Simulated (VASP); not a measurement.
# ZrF: single point with PBE

Crystal: ZrF.

```
Zr F
1.0
     3.23183    0.00000    0.00000
     0.00000    3.23183    0.00000
     0.00000    0.00000    3.23183
Zr F
1 1
Direct
  0.50000 0.50000 0.50000
  0.00000 0.00000 0.00000
```

The cell was generated, and may not be a known phase.

```json
{
 "Program": "VASP 6.6.1",
 "Task": "single point",
 "Functional": "PBE",
 "Potentials or basis": "VASP PAW PBE potentials, release 64 (Zr_sv, F)",
 "Cutoff": "520 eV",
 "k mesh": "6 × 6 × 6",
 "Occupations": "gaussian, width 0.1 eV",
 "Spin": "no spin polarisation",
 "Dipole correction": "no",
 "Further INCAR settings": "ALGO = Normal; EDIFF = 1e-06; NBANDS = 16"
}
```

| Item | Value |
| --- | --- |
| Pressure | -7.9 GPa |
| Band gap on the k mesh | zero (an odd number of electrons rules out a gap without spin polarisation) |

Levels at points of the mesh, in eV from the Fermi level:
```csv
k point,band 7,band 8,band 9,band 10,band 11,band 12,band 13,band 14
"(0.00, 0.00, 0.00)",-6.31,-6.31,-2.64,-1.75,-1.75,3.30,3.30,3.30
"(0.50, 0.00, 0.00)",-6.45,-6.45,-1.11,0.16,2.28,2.28,2.55,3.54
"(0.50, 0.50, 0.00)",-7.11,-6.17,-1.12,-0.85,1.68,1.68,4.62,5.89
"(0.50, 0.50, 0.50)",-7.57,-7.57,1.11,1.11,1.11,4.75,4.75,6.24
```

It took 6.6 s on 1 thread of Intel Xeon 8481C (shared host), peak memory 0.14 GiB.

Caveat: the cell stands under tension; an odd number of electrons without spin polarisation forces a metal; a magnetic or distorted state may lie lower.
